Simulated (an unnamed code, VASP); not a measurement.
One calculation of SiRu, two programs

File INCAR:

```
PREC = Accurate
ENCUT = 500
EDIFF = 1E-6
ISMEAR = -1
SIGMA = 0.05
LREAL = False
LASPH = True
NELM = 120
ALGO = Normal
ISIF = 2
LWAVE = False
LCHARG = False
GGA = PS
NBANDS = 16
GGA_COMPAT = False
```

Contents of KPOINTS:

```
Automatic mesh
0
Gamma
  9 9 9
```

The input POSCAR:

```
SiRu
1.0
    2.9354367128      0.0000000000      0.0000000000
    0.0000000000      2.9354367128      0.0000000000
    0.0000000000      0.0000000000      2.9354367128
Ru Si
1 1
Direct
    0.0000000000      0.0000000000      0.0000000000
    0.5000000000      0.5000000000      0.5000000000
```

input.yaml

```yaml
crystal:
  lattice:
    - [2.9354367128, 0.0, 0.0]
    - [0.0, 2.9354367128, 0.0]
    - [0.0, 0.0, 2.9354367128]
  atoms:
    - { symbol: Ru, position: [0.0, 0.0, 0.0] }
    - { symbol: Si, position: [0.5, 0.5, 0.5] }
kpoints:
  mp_grid: { grid: [9, 9, 9] }
scf:
  occupations: { method: fermi_dirac, width: 0.05 }
hamiltonian:
  xc: pbesol
  pseudopotentials: { kind: all_electron, lapw: { basis_error: 0.001 } }
output:
  forces: true
  stress: true
  eigenvalues: true
```

Change from the starting cell: volume scaled by 1.02.

Alike in both runs: task single point; functional PBEsol; k mesh 9 × 9 × 9; occupations fermi-dirac, width 0.05 eV; no spin polarisation.

```csv
,VASP,unnamed code
version,VASP 6.6.1,unnamed code
potentials or method,"VASP PAW PBE potentials, release 64 (Ru_pv, Si), cutoff 500 eV","all-electron LAPW, scalar-relativistic"
```

|  | VASP | unnamed code | unnamed code less VASP |
| --- | --- | --- | --- |
| gap on the k mesh at the Fermi level (eV) | none | none | - |
| pressure (GPa) | -6.4 | -6.6 | -0.18 |

VASP's potentials were made for PBE, not for PBEsol. A gap of «none» marks a metal or a gap that the smearing closes. The unnamed code ran all-electron here, and VASP with PAW potentials.

How long it took:

- unnamed code: 14 s of wall time on 1 thread of an Intel Xeon at 2.5 GHz (Skylake/Cascade Lake), started by `dft run input.yaml --threads 1 --pin off --max-ram 3072MiB --backend cpu --events-out ev --progress --plain --runs-dir out`.

Each run was timed once on a host shared with other jobs, which can slow it. A run may also have computed things that aren't shown. The unnamed code was a development build. These times show the scale of the cost.
